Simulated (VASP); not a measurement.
A run of VASP 6.6.1 is set up as follows.

Contents of INCAR:

```
SYSTEM = GaP
ALGO = Normal
EDIFF = 1E-7
ENCUT = 520
GGA = PE
ISIF = 2
ISMEAR = 0
LASPH = .True.
LCHARG = .False.
LREAL = .False.
LWAVE = .False.
NBANDS = 26
NELM = 100
PREC = Accurate
SIGMA = 0.05
```

Contents of KPOINTS:

```
k-points
0
Gamma
  9 9 9
  0 0 0
```

POSCAR

```
GaP
1.0
    1.8568215917      1.0720364458      6.6667322430
   -1.8568215917      1.0720364458      6.6667322430
    0.0000000000     -2.1440728917      6.6667322430
Ga P
2 2
Direct
    0.4355841032      0.4355841032      0.4355841032
    0.5644158968      0.5644158968      0.5644158968
    0.0575077006      0.0575077006      0.0575077006
    0.9424922994      0.9424922994      0.9424922994
```

Potentials or basis: VASP PAW PBE potentials, release 64 (Ga_d, P).

Launch:

```bash
$ cat potpaw_PBE.64/Ga_d/POTCAR potpaw_PBE.64/P/POTCAR > POTCAR
$ mpirun -np 1 vasp_std > vasp.out
```

(1) Predict the pressure.

(2) What does it give for the largest force?

## Answers

(1) 4.5 GPa.

(2) 0.805 eV/Å.

Caveat: the stress differs along the axes, from -6 to 10 GPa; semilocal functionals underestimate gaps, and a narrow one can read as zero.

Timing: the PBE single point behind this (4 atoms in its input) needed 6.3 min (wall time) on one MPI rank of AMD EPYC 9R14 (Zen 4). The host was shared, so the time is rough.
